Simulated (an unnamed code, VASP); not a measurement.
## One calculation of Cu, two programs

```
CELL_PARAMETERS angstrom
2.63546 0.00000 0.00000
-1.31773 2.28238 0.00000
0.00000 0.00000 3.78357
ATOMIC_POSITIONS crystal
Cu 0.33333 0.66667 0.25000
Cu 0.66667 0.33333 0.75000
```

Change from the starting cell: strain +0.040 along x and y, -0.080 along z, atoms carried along.

Alike in both runs: task single point; functional PBEsol; k mesh 24 × 24 × 12; occupations gaussian, width 0.15 eV; no spin polarisation.

|  | VASP | unnamed code |
| --- | --- | --- |
| version | VASP 6.6.1 | unnamed code |
| potentials or method | VASP PAW PBE potentials, release 64 (Cu) | scalar-relativistic, plane waves, PAW |
| plane-wave cutoff (eV) | 520 | 420 |
| valence electrons in the cell | 22 | 38 |

|  | VASP | unnamed code | unnamed code less VASP |
| --- | --- | --- | --- |
| gap on the k mesh at the Fermi level (eV) | none | none | - |
| pressure (GPa) | 2.8 | 2.2 | -0.60 |
| traceless stress, the component that is largest in VASP (GPa) | 13.94 | 14.07 | +0.129 |

VASP's potentials were made for PBE, not for PBEsol. A gap of «none» marks a metal or a gap that the smearing closes. VASP's potentials hold 22 valence electrons a cell and the unnamed code's 38, so a difference there can come from the potentials and not from the codes.

Time and hardware:

|  | VASP | unnamed code |
| --- | --- | --- |
| wall time | not given | 24 s |
| run on | 1 core | 1 thread |
| processor | Intel Xeon 8259CL | Arm Neoverse N1 |
| launch command | `mpirun -np 1 vasp_std > vasp.out` | `dft run input.yaml --threads 1 --pin off --max-ram 2560MiB --backend cpu --events-out ev --progress --plain --runs-dir out` |

Each time is that of a single run on a shared host, so it is rough. A time includes anything else that the run computed. The unnamed code was a development build. These times show the scale of the cost.
